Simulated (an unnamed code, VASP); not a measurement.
## S in VASP and in the unnamed code

The input INCAR:

```
  ALGO = Normal
  EDIFF = 1E-7
  ENCUT = 520
  GGA = PS
  ISIF = 2
  ISMEAR = 0
  LASPH = T
  LCHARG = F
  LREAL = F
  LWAVE = F
  NBANDS = 9
  NELM = 80
  PREC = Accurate
  SIGMA = 0.15
```

Contents of KPOINTS:

```
k-points
0
Gamma
  20 20 20
```

POSCAR

```
S
1.0
    0.0000000000      1.9444915854      1.9943503440
    1.9444915854      0.0000000000      1.9943503440
    1.9444915854      1.9444915854      0.0000000000
S
1
Direct
    0.0000000000      0.0000000000      0.0000000000
```

Input for the unnamed code:

```yaml
crystal:
  lattice:
    - [0.0, 1.9444915854, 1.994350344]
    - [1.9444915854, 0.0, 1.994350344]
    - [1.9444915854, 1.9444915854, 0.0]
  atoms:
    - { symbol: S, position: [0.0, 0.0, 0.0] }
basis:
  ecutwfc: 420
kpoints:
  mp_grid: { grid: [20, 20, 20] }
hamiltonian:
  xc: pbesol
scf:
  occupations: { method: gaussian, width: 0.15 }
output:
  forces: true
  stress: true
  eigenvalues: true
```

Change from the starting cell: strain -0.025 along x and y, +0.000 along z, atoms carried along.

Alike in both runs: task single point; functional PBEsol; k mesh 20 × 20 × 20; occupations gaussian, width 0.15 eV; no spin polarisation.

|  | VASP | unnamed code |
| --- | --- | --- |
| version | VASP 6.6.1 | unnamed code |
| potentials or method | VASP PAW PBE potentials, release 64 (S) | scalar-relativistic, plane waves, PAW |
| plane-wave cutoff (eV) | 520 | 420 |
| valence electrons in the cell | 6 | 6 |

VASP gave:

```
gap on the k mesh at the Fermi level (eV)                     : none
pressure (GPa)                                                : -0.9
traceless stress, the component that is largest in VASP (GPa) : 1.55
```

Question: Which values does the unnamed code return?

Answer: gap on the k mesh at the Fermi level (eV): none; pressure (GPa): -1.0; traceless stress, the component that is largest in VASP (GPa): 1.56.

VASP's potentials were made for PBE, not for PBEsol. A gap of «none» marks a metal or a gap that the smearing closes.
